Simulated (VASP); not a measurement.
# MoC2 (P6/mmm) in VASP: further runs

Runs on MoC2. Level: PBE. Tasks: relaxation of cell and atoms, single point.

Everything below comes from runs of VASP 6.6.1. Logs are shortened: lines on timing, memory, paths and dates and some standing lists are left out, and cuts for length are marked.

### 1 The cell of the first run

Symmetry: P6/mmm, No. 191, hexagonal system. The conventional cell has a = 3.690 Å, b = 3.690 Å, c = 2.977 Å, α = 90.00°, β = 90.00°, γ = 120.00°. Mo (site symmetry 6/mmm) has 6 C at 2.13 Å within 2.8 Å. Within 2.8 Å of C (site symmetry -6m2) lie 3 C at 2.13 Å and 3 Mo at 2.13 Å.

The cell was generated, and may not be a known phase.

### 2 Relaxation of cell and atoms, PBE

INCAR

```
SYSTEM = MoC2
PREC = Accurate ; ENCUT = 600
EDIFF = 1E-7 ; ISMEAR = 0
SIGMA = 0.1 ; LREAL = .FALSE.
LASPH = .TRUE. ; NELM = 120
ALGO = Normal ; ISIF = 3
LWAVE = .FALSE. ; LCHARG = .FALSE.
GGA = PE ; IBRION = 2
NSW = 90 ; EDIFFG = -0.04
GGA_COMPAT = .FALSE. ; NELMIN = 4
```

KPOINTS

```
Automatic mesh
0
G
  6 6 6
  0 0 0
```

POSCAR

```
MoC2
1.0
    3.6898031143      0.0000000000      0.0000000000
   -1.8449015571      3.1954632319      0.0000000000
    0.0000000000      0.0000000000      2.9766142915
Mo C
1 2
Direct
    0.0000000000      0.0000000000      0.5000000000
    0.3333333333      0.6666666667      0.5000000000
    0.6666666667      0.3333333333      0.5000000000
```

Potentials or basis: VASP PAW PBE potentials, release 64 (Mo_sv, C).

Started as:

```console
cat potpaw_PBE.64/Mo_sv/POTCAR potpaw_PBE.64/C/POTCAR > POTCAR
mpirun -np 1 vasp_std > vasp.out
```

OUTCAR:

```text
SYSTEM = MoC2
   PREC = Accurate
   ENCUT = 600
   EDIFF = 1E-7
   ISMEAR = 0
   LREAL = .FALSE.
   LASPH = .TRUE.
   NELM = 120
   ISIF = 3
   GGA = PE
   IBRION = 2
   NSW = 90
   EDIFFG = -0.04
   NELMIN = 4

 ion  position               nearest neighbor table
   1  0.000  0.000  0.500-   2 2.13   3 2.13   2 2.13   3 2.13   3 2.13   2 2.13
   2  0.333  0.667  0.500-   1 2.13   1 2.13   1 2.13
   3  0.667  0.333  0.500-   1 2.13   1 2.13   1 2.13

  LATTYP: Found a hexagonal cell.
 ALAT       =     3.6898031143
 C/A-ratio  =     0.8067135832

  Lattice vectors:

 A1 = (   3.6898031143,   0.0000000000,   0.0000000000)
 A2 = (  -1.8449015571,   3.1954632319,   0.0000000000)
 A3 = (   0.0000000000,   0.0000000000,   2.9766142915)

Analysis of symmetry for initial positions (statically):
=====================================================================
 Subroutine PRICEL returns:
 Original cell was already a primitive cell.

 Routine SETGRP: Setting up the symmetry group for a
 hexagonal supercell.

 Subroutine GETGRP returns: Found 24 space group operations
 (whereof 24 operations were pure point group operations)
 out of a pool of 24 trial point group operations.

The static configuration has the point symmetry D_6h.

Analysis of symmetry for dynamics (positions and initial velocities):
=====================================================================
 Subroutine PRICEL returns:
 Original cell was already a primitive cell.

 Routine SETGRP: Setting up the symmetry group for a
 hexagonal supercell.

 Subroutine GETGRP returns: Found 24 space group operations
 (whereof 24 operations were pure point group operations)
 out of a pool of 24 trial point group operations.

The dynamic configuration has the point symmetry D_6h.

 Subroutine INISYM returns: Found 24 space group operations
 (whereof 24 operations are pure point group operations),
 and found     1 'primitive' translations

----------------------------------------------------------------------------------------

                                     Primitive cell

  volume of cell :      35.0962

  direct lattice vectors                    reciprocal lattice vectors
     3.689803114  0.000000000  0.000000000     0.271017171  0.156471836  0.000000000
    -1.844901557  3.195463232  0.000000000     0.000000000  0.312943673  0.000000000
     0.000000000  0.000000000  2.976614291     0.000000000  0.000000000  0.335952160

  length of vectors
     3.689803114  3.689803114  2.976614291     0.312943673  0.312943673  0.335952160

[... 106 lines left out ...]
   LORBIT       =      0    0 simple, 1 ext, 2 COOP (PROOUT), +10 PAW based schemes
   GGA     = PE    functional components
   LHFCALC =     F    Hartree Fock is set to
   AEXX    =    0.0000 exact exchange contribution
   IVDW    =     0    specifies the selected vdW correction
   LEPSILON=     F    determine dielectric tensor
   LRPA    =     F    only Hartree local field effects (RPA)
 conjugate gradient relaxation of ions
 non-spin polarized calculation
 Gauss-broadening in eV      SIGMA  =   0.10
  energy-cutoff  :      600.00
  volume of cell :       35.10
 maximum number of plane-waves:      1200
 NGX is ok and might be reduce to    30

--------------------------------------- Ionic step        1  -------------------------------------------

 number of electron      22.0000002 magnetization

 Free energy of the ion-electron system (eV)
  ---------------------------------------------------
  ext. energy  EPLUGINS =         0.00000000
  ---------------------------------------------------
  free energy    TOTEN  =       -22.73472459 eV

  energy without entropy =      -22.73030665  energy(sigma->0) =      -22.73251562

------------------------ aborting loop because EDIFF is reached ----------------------------------------

  FORCE on cell =-STRESS in cart. coord.  units (eV):
  Direction    XX          YY          ZZ          XY          YZ          ZX
  --------------------------------------------------------------------------------------
  -------------------------------------------------------------------------------------
  Total       -0.1010602     -0.1010602     -0.6739736     -0.0000000     -0.0000000      0.0000000
  in kB       -4.6135080     -4.6135080    -30.7676167     -0.0000000     -0.0000000      0.0000000
  external PRESSURE =     -13.3315442 kB  Pullay stress =       0.0000000 kB
[... 135 lines left out ...]
--------------------------------------- Ionic step        5  -------------------------------------------

 number of electron      22.0000001 magnetization

 Free energy of the ion-electron system (eV)
  ---------------------------------------------------
  ext. energy  EPLUGINS =         0.00000000
  ---------------------------------------------------
  free energy    TOTEN  =       -22.74099172 eV

  energy without entropy =      -22.73586784  energy(sigma->0) =      -22.73842978

 E-fermi :   7.4030     XC(G=0): -11.9851

 val. band max:        7.3537842611   @ k =   0.0000   0.0000   0.3333
 cond. band min:       7.4037464351   @ k =   0.0000   0.0000   0.0000
 fundamental gap:      0.0499621739
 Fermi energy:         7.4029939761

 k-point     1 :       0.0000    0.0000    0.0000
  band No.  band energies     occupation
      1     -53.1352      2.00000
      2     -27.2832      2.00000
      3     -27.2832      2.00000
      4     -26.9885      2.00000
      5      -6.3522      2.00000
      6       0.8999      2.00000
      7       0.8999      2.00000
      8       2.3540      2.00000
      9       4.7918      2.00000
     10       7.4037      0.99151
     11       9.2129      0.00000
     12       9.2129      0.00000
     13      10.2137      0.00000
     14      10.2137      0.00000
[... 401 lines left out ...]
      2     -27.4718      2.00000
      3     -27.3308      2.00000
      4     -27.2600      2.00000
      5      -3.6952      2.00000
      6      -1.2189      2.00000
      7       2.1958      2.00000
      8       3.1079      2.00000
      9       6.1230      2.00000
     10       6.4786      2.00000
     11       6.5464      2.00000
     12       7.7622      0.00000
     13       8.5444      0.00000
     14       9.8693      0.00000
     15      12.6286      0.00000

 [... further k-points ...]

------------------------ aborting loop because EDIFF is reached ----------------------------------------

  FORCE on cell =-STRESS in cart. coord.  units (eV):
  Direction    XX          YY          ZZ          XY          YZ          ZX
  --------------------------------------------------------------------------------------
  -------------------------------------------------------------------------------------
  Total       -0.0181326     -0.0181326     -0.0252622     -0.0000000     -0.0000000      0.0000000
  in kB       -0.8434129     -0.8434129     -1.1750358     -0.0000000     -0.0000000      0.0000000
  external PRESSURE =      -0.9539539 kB  Pullay stress =       0.0000000 kB
[... 18 lines left out ...]
  FREE ENERGIE OF THE ION-ELECTRON SYSTEM (eV)
  ---------------------------------------------------
  free  energy   TOTEN  =       -22.7409917242 eV

  energy  without entropy=      -22.7358678387  energy(sigma->0) =      -22.73842978

 reached required accuracy - stopping structural energy minimisation
```

OSZICAR:

```text
N       E                     dE             d eps       ncg     rms          rms(c)
DAV:   1     0.175841964188E+03    0.17584E+03   -0.14613E+04   840   0.162E+03
DAV:   2    -0.205152608449E+02   -0.19636E+03   -0.19379E+03  1085   0.395E+02
DAV:   3    -0.259849747696E+02   -0.54697E+01   -0.53672E+01  1072   0.646E+01
[... 49 lines left out ...]
DAV:   4    -0.227409980686E+02    0.87103E-03   -0.30530E-03   903   0.427E-01    0.556E-02
DAV:   5    -0.227409954674E+02    0.26012E-05   -0.12443E-04   861   0.793E-02    0.252E-02
DAV:   6    -0.227409913690E+02    0.40984E-05   -0.17245E-05  1001   0.292E-02    0.308E-03
DAV:   7    -0.227409917421E+02   -0.37303E-06   -0.54627E-07   847   0.653E-03    0.486E-04
DAV:   8    -0.227409917242E+02    0.17865E-07   -0.12217E-08   441   0.928E-04
   5 F= -.22740992E+02 E0= -.22738430E+02  d E =-.747389E-03
```

It took 60 s on 1 thread of Intel Xeon (Emerald Rapids), shared host; peak memory 0.17 GiB.

What came out:

```
Free energy                           : -22.7410 eV
Relaxed volume                        : 11.48 Å³/atom
Relaxed cell                          : a = 3.689 Å, b = 3.689 Å, c = 2.923 Å, α = 90.00°, β = 90.00°, γ = 120.00°
Space group after relaxing (to 0.1 Å) : P6/mmm (No. 191)
Energy gained by relaxing             : 2.1 meV/atom
Ionic steps                           : 5
Pressure after relaxing               : -0.1 GPa
Band gap on the k mesh                : zero (bands 11 and 12 overlap by 2.84 eV)
```

The path:
```
step  energy change (eV)  largest force (eV/Å)  pressure (GPa)  volume (Å³)
   1              0.0000                0.0000           -1.33        35.10
   2             -0.0050                0.0000            0.17        34.60
   3             -0.0055                0.0000            0.80        34.41
   4             -0.0048                0.0000           -1.31        34.50
   5             -0.0063                0.0000           -0.10        34.45
```

Final structure:
```
Mo C
1.0
     3.68860    0.00000    0.00000
    -1.84430    3.19442    0.00000
     0.00000    0.00000    2.92332
Mo C
1 2
Direct
  0.00000 0.00000 0.50000
  0.33333 0.66667 0.50000
  0.66667 0.33333 0.50000
```

Levels at points of the mesh, in eV from the Fermi level:
```csv
k point,band 7,band 8,band 9,band 10,band 11,band 12,band 13,band 14,band 15
"(0.00, 0.00, 0.00)",-6.50,-5.05,-2.61,0.00,1.81,1.81,2.81,2.81,4.19
"(0.50, 0.00, 0.00)",-3.63,-2.86,-2.11,-1.70,-1.29,1.61,2.43,3.53,4.94
"(0.00, 0.00, 0.50)",-6.01,-4.93,-4.13,-0.48,-0.48,1.69,3.55,3.55,4.51
"(0.50, 0.00, 0.50)",-5.23,-2.91,-2.41,-1.45,-1.41,-0.97,3.87,3.89,5.18
```

### 3 Single point, PBE, collinear spin

This run uses another cell than the first one, of 11.50 Å³/atom.

INCAR

```
SYSTEM = MoC2
  PREC = Accurate
  ENCUT = 600
  EDIFF = 1E-6
  ISMEAR = 0
  SIGMA = 0.1
  LREAL = .FALSE.
  LASPH = .TRUE.
  NELM = 200
  ALGO = Normal
  ISIF = 2
  LWAVE = .FALSE.
  LCHARG = .TRUE.
  ISPIN = 2
  MAGMOM = 1 0 0
  LORBIT = 11
  LMAXMIX = 4
  GGA = PE
  LELF = .TRUE.
  LVHAR = .TRUE.
  NBANDS = 22
  GGA_COMPAT = .FALSE.
```

KPOINTS

```
regular mesh
0
G
  6 6 6
  0 0 0
```

POSCAR

```
MoC2
1.0
    3.6882159589      0.0000000000      0.0000000000
   -1.8441079795      3.1940887151      0.0000000000
    0.0000000000      0.0000000000      2.9287158298
Mo C
1 2
Direct
    0.0000000000      0.0000000000      0.5000000000
    0.3333333333      0.6666666667      0.5000000000
    0.6666666667      0.3333333333      0.5000000000
```

Potentials or basis: VASP PAW PBE potentials, release 64 (Mo_sv, C).

Started as:

```console
cat potpaw_PBE.64/Mo_sv/POTCAR potpaw_PBE.64/C/POTCAR > POTCAR
mpirun -np 1 vasp_std > vasp.out
```

Run time: 67 s. Hardware: 1 thread of Intel Xeon (Emerald Rapids), shared host; peak memory 0.19 GiB.

Results (log left out):

```
Free energy                                           : -22.7402 eV
Pressure                                              : -0.2 GPa
Band gap on the k mesh                                : zero (filled and empty bands overlap)
Net moment                                            : 0.00 μB per cell
Valence electrons inside the program's atomic spheres : Mo 12.63; C 2.24
```

Stress tensor (GPa, compression positive):
```
-0.03  0.00  0.00
 0.00 -0.03  0.00
 0.00  0.00 -0.42
```

Levels at points of the mesh, in eV from the Fermi level:
Spin up:
```csv
k point,band 7,band 8,band 9,band 10,band 11,band 12,band 13,band 14,band 15,band 16
"(0.00, 0.00, 0.00)",-6.50,-5.04,-2.60,-0.02,1.80,1.80,2.82,2.82,4.18,8.11
"(0.50, 0.00, 0.00)",-3.63,-2.85,-2.10,-1.70,-1.31,1.59,2.41,3.54,4.95,5.41
"(0.00, 0.00, 0.50)",-6.01,-4.92,-4.13,-0.46,-0.46,1.70,3.55,3.55,4.48,8.27
"(0.50, 0.00, 0.50)",-5.22,-2.92,-2.41,-1.44,-1.41,-0.96,3.87,3.90,5.16,5.55
```
Spin down:
| k point | band 8 | band 9 | band 10 | band 11 | band 12 | band 13 | band 14 | band 15 |
| --- | --- | --- | --- | --- | --- | --- | --- | --- |
| (0.00, 0.00, 0.00) | -5.04 | -2.60 | -0.02 | 1.80 | 1.80 | 2.82 | 2.82 | 4.18 |
| (0.50, 0.00, 0.00) | -2.85 | -2.10 | -1.70 | -1.31 | 1.59 | 2.41 | 3.54 | 4.95 |
| (0.00, 0.00, 0.50) | -4.92 | -4.13 | -0.46 | -0.46 | 1.70 | 3.55 | 3.55 | 4.48 |
| (0.50, 0.00, 0.50) | -2.92 | -2.41 | -1.44 | -1.41 | -0.96 | 3.87 | 3.90 | 5.16 |

The gap in the log of VASP goes by the Fermi energy; the results here count the filled bands.